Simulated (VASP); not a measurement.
# BN (P1) in VASP: single point with PBEsol

Aim: the single point of BN with PBEsol.

Program: VASP 6.6.1. These are calculated values, not measurements. Logs are shortened: lines on timing, memory, paths and dates and some standing lists are left out, and cuts for length are marked.

## 1. The cell of the first run

The typed cell holds 12 atoms: a = 2.549 Å, b = 2.549 Å, c = 12.491 Å, α = 89.03°, β = 89.51°, γ = 60.00°.

## 2. Single point, PBEsol (the part above a cut slid along it)

Contents of INCAR:

```
SYSTEM = BN
PREC = Accurate ; ENCUT = 600
EDIFF = 1E-6 ; ISMEAR = 0
SIGMA = 0.05 ; LREAL = .FALSE.
LASPH = .TRUE. ; NELM = 120
ALGO = Normal ; ISIF = 2
LWAVE = .FALSE. ; LCHARG = .TRUE.
GGA = PS ; LELF = .TRUE.
LVHAR = .TRUE. ; NBANDS = 36
GGA_COMPAT = .FALSE.
```

Contents of KPOINTS:

```
Automatic mesh
0
G
  10 10 2
  0 0 0
```

Contents of POSCAR:

```
BN
1.0
    1.8026024952     -1.8026024952      0.0000000000
    1.8026024952      0.0000000000     -1.8026024952
    7.3606268553      7.2104099807      7.0601931061
B N
6 6
Direct
    0.3333333333      0.3142388889      0.2291333333
    0.6666666667      0.6614611111      0.0624666667
    0.0000000000     -0.0329833333      0.3958000000
    0.3333333333      0.2725722222      0.7291333333
    0.6666666667      0.6197944444      0.5624666667
    0.0000000000      0.9253500000      0.8958000000
    0.6666666667      0.6302111111      0.4374666667
    1.0000000000      0.9774333333      0.2708000000
    0.3333333333      0.2829888889      0.6041333333
    0.6666666667      0.5885444444      0.9374666667
    0.0000000000     -0.0642333333      0.7708000000
    0.3333333333      0.3246555556      0.1041333333
```

Potentials or basis: VASP PAW PBE potentials, release 64 (B, N).

The run is started by

```
$ cat potpaw_PBE.64/B/POTCAR potpaw_PBE.64/N/POTCAR > POTCAR
$ mpirun -np 1 vasp_std > vasp.out
```

OUTCAR:

```text
SYSTEM = BN
   PREC = Accurate
   ENCUT = 600
   EDIFF = 1E-6
   ISMEAR = 0
   LREAL = .FALSE.
   LASPH = .TRUE.
   NELM = 120
   ISIF = 2
   GGA = PS

 ion  position               nearest neighbor table
   1  0.333  0.314  0.229-  12 1.56   8 1.56   8 1.56   8 1.56
   2  0.667  0.661  0.062-  12 1.56  12 1.56  12 1.56  10 1.58
   3  0.000  0.967  0.396-   8 1.56   7 1.56   7 1.56   7 1.56
   4  0.333  0.273  0.729-  11 1.56   9 1.56  11 1.56  11 1.56
   5  0.667  0.620  0.562-   9 1.56   9 1.56   9 1.56   7 1.56
   6  0.000  0.925  0.896-  11 1.56  10 1.56  10 1.56  10 1.56
   7  0.667  0.630  0.437-   5 1.56   3 1.56   3 1.56   3 1.56
   8  0.000  0.977  0.271-   3 1.56   1 1.56   1 1.56   1 1.56
   9  0.333  0.283  0.604-   5 1.56   5 1.56   5 1.56   4 1.56
  10  0.667  0.589  0.937-   6 1.56   6 1.56   6 1.56   2 1.58
  11  0.000  0.936  0.771-   4 1.56   6 1.56   4 1.56   4 1.56
  12  0.333  0.325  0.104-   2 1.56   2 1.56   2 1.56   1 1.56

  LATTYP: Found a base centered monoclinic cell.
 ALAT       =     2.5492648963
 B/A-ratio  =     1.7320508076
 C/A-ratio  =     4.8996881986
 COS(beta)  =    -0.0170078850

  Lattice vectors:

 A1 = (  -1.8026024952,   1.8026024952,  -0.0000000000)
 A2 = (   0.0000000000,  -1.8026024952,   1.8026024952)
 A3 = (   7.3606268553,   7.2104099807,   7.0601931061)

Analysis of symmetry for initial positions (statically):
=====================================================================
 Subroutine PRICEL returns:
 Original cell was already a primitive cell.

 Routine SETGRP: Setting up the symmetry group for a
 base centered monoclinic supercell.

 Subroutine GETGRP returns: Found  1 space group operations
 (whereof  1 operations were pure point group operations)
 out of a pool of  4 trial point group operations.

The static configuration has the point symmetry C_1 .

Analysis of symmetry for dynamics (positions and initial velocities):
=====================================================================
 Subroutine PRICEL returns:
 Original cell was already a primitive cell.

 Routine SETGRP: Setting up the symmetry group for a
 base centered monoclinic supercell.

 Subroutine GETGRP returns: Found  1 space group operations
 (whereof  1 operations were pure point group operations)
 out of a pool of  4 trial point group operations.

The dynamic configuration has the point symmetry C_1 .

 Subroutine INISYM returns: Found  1 space group operations
 (whereof  1 operations are pure point group operations),
 and found     1 'primitive' translations

----------------------------------------------------------------------------------------

                                     Primitive cell

  volume of cell :      70.2880

  direct lattice vectors                    reciprocal lattice vectors
     1.802602495 -1.802602495  0.000000000     0.184917825 -0.369835651  0.184917825
     1.802602495  0.000000000 -1.802602495     0.181065371  0.181065371 -0.373688105
     7.360626855  7.210409981  7.060193106     0.046229456  0.046229456  0.046229456

  length of vectors
     2.549264896  2.549264896 12.490603127     0.452954316  0.453003462  0.080071767

  position of ions in fractional coordinates (direct lattice)
     0.333333333  0.314238889  0.229133333
     0.666666667  0.661461111  0.062466667
     0.000000000  0.967016667  0.395800000
     0.333333333  0.272572222  0.729133333
     0.666666667  0.619794444  0.562466667
     0.000000000  0.925350000  0.895800000
     0.666666667  0.630211111  0.437466667
     0.000000000  0.977433333  0.270800000
     0.333333333  0.282988889  0.604133333
     0.666666667  0.588544444  0.937466667
     0.000000000  0.935766667  0.770800000
     0.333333333  0.324655556  0.104133333

  ion indices of the primitive-cell ions
   primitive index   ion index
                 1           1
                 2           2
                 3           3
                 4           4
                 5           5
                 6           6
                 7           7
                 8           8
                 9           9
                10          10
                11          11
                12          12

----------------------------------------------------------------------------------------

 KPOINTS: Automatic mesh

Automatic generation of k-mesh.
 Grid dimensions read from file:
 generate k-points for:   10   10    2

 Generating k-lattice:

  Cartesian coordinates                     Fractional coordinates (reciprocal lattice)
     0.018491783 -0.036983565  0.018491783     0.100000000  0.000000000  0.000000000
     0.018106537  0.018106537 -0.037368811     0.000000000  0.100000000 -0.000000000
     0.023114728  0.023114728  0.023114728     0.000000000  0.000000000  0.500000000

  Length of vectors
     0.045295432  0.045300346  0.040035884

  Shift w.r.t. Gamma in fractional coordinates (k-lattice)
     0.000000000  0.000000000  0.000000000

 Subroutine IBZKPT returns following result:
 ===========================================

 Found    104 irreducible k-points:

 Following reciprocal coordinates:
            Coordinates               Weight
  0.000000  0.000000  0.000000      1.000000
  0.100000  0.000000  0.000000      2.000000
  0.200000  0.000000  0.000000      2.000000
  0.300000  0.000000  0.000000      2.000000
  0.400000  0.000000  0.000000      2.000000
  0.500000  0.000000  0.000000      1.000000
[... 16 lines left out ...]
  0.200000 -0.200000  0.000000      2.000000
  0.500000  0.200000 -0.000000      2.000000
 [... further k-points ...]
   k-points           NKPTS =    104   k-points in BZ     NKDIM =    104   number of bands    NBANDS=     36
   number of dos      NEDOS =    301   number of ions     NIONS =     12
   total plane-waves  NPLWV =  40000
   dimension x,y,z NGX =    20 NGY =   20 NGZ =  100
   dimension x,y,z NGXF=    40 NGYF=   40 NGZF=  200
   ions per type =               6   6
   NGX,Y,Z   is equivalent  to a cutoff of  13.04, 13.04, 13.31 a.u.
   NGXF,Y,Z  is equivalent  to a cutoff of  26.09, 26.09, 26.62 a.u.
 SYSTEM =  BN
   PREC   = accura    normal or accurate (medium, high low for compatibility)
   ISTART =      0    job   : 0-new  1-cont  2-samecut
   ICHARG =      2    charge: 1-file 2-atom 10-const
   ISPIN  =      1    spin polarized calculation?
   LNONCOLLINEAR =      F non collinear calculations
   LSORBIT =      F    spin-orbit coupling
   LASPH  =      T    aspherical Exc in radial PAW
   ENCUT  =  600.0 eV  44.10 Ry    6.64 a.u.   5.09  5.09 24.95*2*pi/ulx,y,z
   NELM   =    120;   NELMIN=  2; NELMDL= -5     # of ELM steps
   EDIFF  = 0.1E-05   stopping-criterion for ELM
   LREAL  =      F    real-space projection
   EDIFFG = 0.1E-04   stopping-criterion for IOM
   NSW    =      0    number of steps for IOM
   IBRION =     -1    ionic relax: 0-MD 1-quasi-New 2-CG
   NFREE  =      0    steps in history (QN), initial steepest desc. (CG)
   ISIF   =      2    stress and relaxation
   ISYM   =      2    0-nonsym 1-usesym 2-fastsym
   POTIM  = 0.5000    time-step for ionic-motion
   TEBEG  =    0.0;   TEEND  =   0.0 temperature during run
   PSTRESS=    0.0 pullay stress
   NELECT =      48.0000    total number of electrons
   NUPDOWN=      -1.0000    fix difference up-down
   EMIN   =  10.00;   EMAX   =-10.00  energy-range for DOS
   EFERMI =   0.00;   METHOD = LEGACY
   ISMEAR =     0;   SIGMA  =   0.05  broadening in eV -4-tet -1-fermi 0-gaus
   EFERMI_NEDOS =   21; number of points for ismear=-14 and -15
   IALGO  =     38    algorithm
   IMIX   =      4    mixing-type and parameters
     AMIX     =   0.40;   BMIX     =  1.00
     AMIX_MAG =   1.60;   BMIX_MAG =  1.00
  volume/ion in A,a.u.               =       5.86        39.53
  Fermi-wavevector in a.u.,A,eV,Ry     =   1.441656  2.724334 28.277953  2.078371
  Thomas-Fermi vector in A             =   2.560263
   LORBIT       =      0    0 simple, 1 ext, 2 COOP (PROOUT), +10 PAW based schemes
   GGA     = PS    functional components
   LHFCALC =     F    Hartree Fock is set to
   AEXX    =    0.0000 exact exchange contribution
   IVDW    =     0    specifies the selected vdW correction
   LEPSILON=     F    determine dielectric tensor
   LRPA    =     F    only Hartree local field effects (RPA)
 non-spin polarized calculation
 Gauss-broadening in eV      SIGMA  =   0.05
  energy-cutoff  :      600.00
  volume of cell :       70.29
 maximum number of plane-waves:      2363
   NGX = 11   NGY = 11   NGZ = 49

 number of electron      48.0000001 magnetization

 Free energy of the ion-electron system (eV)
  ---------------------------------------------------
  ext. energy  EPLUGINS =         0.00000000
  ---------------------------------------------------
  free energy    TOTEN  =      -109.96590799 eV

  energy without entropy =     -109.96590799  energy(sigma->0) =     -109.96590799

 E-fermi :   7.8602     XC(G=0): -13.0579

 val. band max:        7.6044260105   @ k =   0.0000   0.0000   0.0000
 cond. band min:      11.5975117848   @ k =   0.0000   0.5000   0.0000
 fundamental gap:      3.9930857743
 Fermi energy:         7.8601853585

 k-point     1 :       0.0000    0.0000    0.0000
  band No.  band energies     occupation
      1     -12.8812      2.00000
      2     -12.2090      2.00000
      3     -12.1951      2.00000
      4     -10.3151      2.00000
      5     -10.3004      2.00000
      6      -8.5692      2.00000
[... 28 lines left out ...]
     35      17.4948      0.00000
     36      17.6327      0.00000

 k-point     2 :       0.1000    0.0000    0.0000
  band No.  band energies     occupation
      1     -12.6624      2.00000
      2     -11.9948      2.00000
      3     -11.9807      2.00000
      4     -10.1188      2.00000
      5     -10.1038      2.00000
      6      -8.4054      2.00000
[... 28 lines left out ...]
     35      18.0063      0.00000
     36      18.2216      0.00000
[... 817 lines left out ...]
     35      19.7679      0.00000
     36      20.0806      0.00000

 k-point    24 :       0.5000    0.2000   -0.0000
  band No.  band energies     occupation
      1      -9.1163      2.00000
      2      -8.7116      2.00000
      3      -8.5619      2.00000
      4      -7.6736      2.00000
      5      -7.4031      2.00000
      6      -6.9118      2.00000
[... 28 lines left out ...]
     35      19.9684      0.00000
     36      20.5931      0.00000

 [... further k-points ...]
[... 5 lines left out ...]
  --------------------------------------------------------------------------------------
  -------------------------------------------------------------------------------------
  Total       -1.7758698      0.4595379      1.9085311     -1.2065474      1.3792703      0.1129667
  in kB      -40.4800052     10.4749217     43.5039479    -27.5026036     31.4397304      2.5750155
  external PRESSURE =       4.4996215 kB  Pullay stress =       0.0000000 kB

 VOLUME and BASIS-vectors are now :
 -----------------------------------------------------------------------------
  energy-cutoff  :      600.00
  volume of cell :       70.29
      direct lattice vectors                 reciprocal lattice vectors
     1.802602495 -1.802602495  0.000000000     0.184917825 -0.369835651  0.184917825
     1.802602495  0.000000000 -1.802602495     0.181065371  0.181065371 -0.373688105
     7.360626855  7.210409981  7.060193106     0.046229456  0.046229456  0.046229456

 POSITION                                       TOTAL-FORCE (eV/Angst)
 -----------------------------------------------------------------------------------
      2.85388      1.05128      1.05128        -0.044140      0.023180      0.063278
      2.85388     -0.75132     -0.75132        -0.778356     -0.036509      0.719813
      4.65648      2.85388      1.05128         0.002345      0.007461      0.011734
      6.45909      4.65648      4.65648        -0.002080      0.006663      0.015444
      6.45909      2.85388      2.85388         0.005944      0.006955      0.007952
      8.26169      6.45909      4.65648         0.009461     -0.039107      0.003404
      5.55778      1.95258      1.95258        -0.007446     -0.006747     -0.006805
      3.75518      1.95258      0.14998        -0.019085     -0.006164      0.005176
      5.55778      3.75518      3.75518        -0.001086     -0.007130     -0.013172
      9.16299      5.55778      5.55778         0.852723     -0.017333     -0.827134
      7.36039      5.55778      3.75518         0.061982     -0.013249     -0.087962
      1.95258      0.14998      0.14998        -0.080261      0.081980      0.108273
 -----------------------------------------------------------------------------------
    total drift:                               -0.000016      0.000058     -0.000155

  FREE ENERGIE OF THE ION-ELECTRON SYSTEM (eV)
  ---------------------------------------------------
  free  energy   TOTEN  =      -109.9659079896 eV

  energy  without entropy=     -109.9659079896  energy(sigma->0) =     -109.96590799
```

Run time: 4.4 min. Hardware: 1 thread of Oxide Virtual Turin-like, shared host; peak memory 0.31 GiB.

What came out:

| Property | Result |
| --- | --- |
| Free energy | -109.9659 eV |
| Pressure | 0.4 GPa |
| Largest force | 1.188 eV/Å |
| Band gap on the k mesh | 3.99 eV |

Forces in eV/Å, atoms in the order of the input:
```
B   -0.044  0.023  0.063
B   -0.778 -0.037  0.720
B    0.002  0.007  0.012
B   -0.002  0.007  0.015
B    0.006  0.007  0.008
B    0.009 -0.039  0.003
N   -0.007 -0.007 -0.007
N   -0.019 -0.006  0.005
N   -0.001 -0.007 -0.013
N    0.853 -0.017 -0.827
N    0.062 -0.013 -0.088
N   -0.080  0.082  0.108
```

Stress tensor (GPa, compression positive):
```
-4.05 -2.75  0.26
-2.75  1.05  3.14
 0.26  3.14  4.35
```

Caveat: the cell differs from its parent crystal (the part above a cut slid along it); the stress differs along the axes, from -4 to 4 GPa; the PAW data sets were made with another functional, which shifts forces and pressure a little. A k mesh can miss the band edges.
